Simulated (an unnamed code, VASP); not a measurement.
## BaS: VASP beside the unnamed code

```xyz
2
Lattice="3.7218 0.0000 0.0000 0.0000 3.7218 0.0000 0.0000 0.0000 3.8611" Properties=species:S:1:pos:R:3 pbc="T T T"
Ba    0.0000    0.0000    0.0000
S     1.8609    1.8609    1.9305
```

Change from the starting cell: epitaxial_xy strain -2.9%.

Alike in both runs: task single point; functional PBE; k mesh 6 × 6 × 6; occupations fermi-dirac, width 0.02 eV; no spin polarisation.

|  | VASP | unnamed code |
| --- | --- | --- |
| version | VASP 6.6.1 | unnamed code |
| potentials or method | VASP PAW PBE potentials, release 64 (Ba_sv, S) | plane waves, PAW |
| plane-wave cutoff (eV) | 520 | 420 |
| valence electrons in the cell | 16 | 16 |

|  | VASP | unnamed code | unnamed code less VASP |
| --- | --- | --- | --- |
| gap on the k mesh at the Fermi level (eV) | 1.22 | 1.36 | +0.142 |
| pressure (GPa) | 4.1 | 3.0 | -1.17 |
| traceless stress, the component that is largest in VASP (GPa) | -2.85 | -2.81 | +0.031 |

Neither program's run includes spin-orbit coupling.

Time and hardware:

|  | VASP | unnamed code |
| --- | --- | --- |
| wall time | not given | 2.3 s |
| run on | 1 core | 4 threads |
| processor | Intel Xeon 6975P-C (Granite Rapids) | not recorded |
| launch command | `mpirun -np 1 vasp_std > vasp.out` | `dft run input.yaml --threads 4 --pin off --max-ram 3686MiB --backend cpu --events-out ev --progress --plain --runs-dir out` |

Each run was timed once on a host shared with other jobs, which can slow it. A run may also have computed things that aren't shown. The unnamed code was a development build.
